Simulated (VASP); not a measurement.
Here is a VASP 6.6.1 calculation.

Contents of INCAR:

```
SYSTEM = RaSbPt
PREC = Accurate
ENCUT = 500
EDIFF = 1E-6
ISMEAR = 0
SIGMA = 0.05
LREAL = .False.
LASPH = .True.
NELM = 120
ALGO = Normal
ISIF = 2
LWAVE = .False.
LCHARG = .False.
GGA = PE
NBANDS = 20
GGA_COMPAT = .False.
```

KPOINTS

```
regular mesh
0
Gamma
  8 8 8
  0 0 0
```

Contents of POSCAR:

```
RaSbPt
1.0
    4.5862037038      0.0000000000      0.0000000000
   -2.2931018519      3.9717689144      0.0000000000
    0.0000000000      0.0000000000      5.0288500155
Ra Pt Sb
1 1 1
Direct
    0.0000000000      0.0000000000      0.0000000000
    0.3333333333      0.6666666667      0.5000000000
    0.6666666667      0.3333333333      0.5000000000
```

Potentials or basis: VASP PAW PBE potentials, release 64 (Ra_sv, Pt, Sb).

The run is started by

```console
$ cat potpaw_PBE.64/Ra_sv/POTCAR potpaw_PBE.64/Pt/POTCAR potpaw_PBE.64/Sb/POTCAR > POTCAR
$ mpirun -np 1 vasp_std > vasp.out
```

(1) Predict the band gap on the k mesh.

(2) Estimate the pressure.

## Answers

(1) zero (an odd number of electrons rules out a gap without spin polarisation).

(2) 2.4 GPa.

Caveat: spin-orbit coupling is left out, which moves the levels of the heavy elements.

The PBE single point behind this (3 atoms in its input) took 2.4 min on one MPI rank of Intel Xeon 8259CL. The host was shared with other jobs, which can slow a run.
